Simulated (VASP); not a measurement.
SnO2 (rutile type):

```
CELL_PARAMETERS angstrom
4.58216 0.00000 0.00000
0.00000 4.58216 0.00000
0.00000 0.00000 3.02422
ATOMIC_POSITIONS crystal
Sn 0.00000 0.00000 0.00000
Sn 0.50000 0.50000 0.50000
O 0.30500 0.30500 0.00000
O 0.69500 0.69500 0.00000
O 0.80500 0.19500 0.50000
O 0.19500 0.80500 0.50000
```

| Quantity | Value |
| --- | --- |
| Program | VASP 6.6.1 |
| Task | relaxation of cell and atoms |
| Functional | PBE |
| Potentials or basis | VASP PAW PBE potentials, release 64 (Sn_d, O) |
| Cutoff | 600 eV |
| k mesh | 7 × 7 × 11 |
| Occupations | fermi-dirac, width 0.08 eV |
| Spin | no spin polarisation |

At the start: pressure 48.7 GPa; volume 10.58 Å³/atom.

Where does the relaxation end?

Over 11 steps the energy falls by 265.6 meV/atom and the volume is 12.62 Å³/atom (+19.2 %); space group P4_2/mnm (No. 136, to 0.1 Å) before and after.

The path:
| step | energy change (eV) | largest force (eV/Å) | pressure (GPa) | volume (Å³) |
| --- | --- | --- | --- | --- |
| 1 | 0.0000 | 0.6358 | 48.69 | 63.50 |
| 2 | 0.8115 | 0.6682 | -25.21 | 97.80 |
| 3 | -1.5611 | 0.5314 | -1.89 | 76.21 |
| 4 | -1.5677 | 0.5025 | -0.22 | 75.51 |
| 5 | -1.5682 | 0.4914 | 0.41 | 75.25 |
| 6 | -1.5931 | 0.0873 | -0.10 | 75.69 |
| 7 | -1.5938 | 0.0069 | -0.17 | 75.78 |
| 8 | -1.5938 | 0.0028 | -0.17 | 75.79 |
| 9 | -1.5938 | 0.0137 | 0.13 | 75.66 |
| 10 | -1.5938 | 0.0091 | 0.00 | 75.72 |
| 11 | -1.5938 | 0.0019 | 0.01 | 75.71 |

Final structure:
```cif
data_structure
_symmetry_space_group_name_H-M 'P 1'
_symmetry_Int_Tables_number 1
_cell_length_a 4.8320
_cell_length_b 4.8320
_cell_length_c 3.2424
_cell_angle_alpha 90.000
_cell_angle_beta 90.000
_cell_angle_gamma 90.000
_cell_volume 75.71
loop_
_atom_site_label
_atom_site_type_symbol
_atom_site_fract_x
_atom_site_fract_y
_atom_site_fract_z
_atom_site_occupancy
Sn1 Sn 0.00000 0.00000 0.00000 1
Sn2 Sn 0.50000 0.50000 0.50000 1
O1 O 0.30656 0.30656 0.00000 1
O2 O 0.69344 0.69344 0.00000 1
O3 O 0.80656 0.19344 0.50000 1
O4 O 0.19344 0.80656 0.50000 1
```

Caveat: the volume moved by over 15 % at a fixed basis, so the end points are rough.

Run time: the PBE cell relaxation behind this (6 atoms in its input) took 16 min of wall time on one MPI rank of virtual AMD Turin. Launch command: `mpirun -np 1 vasp_std > vasp.out`. The host was shared with other jobs.
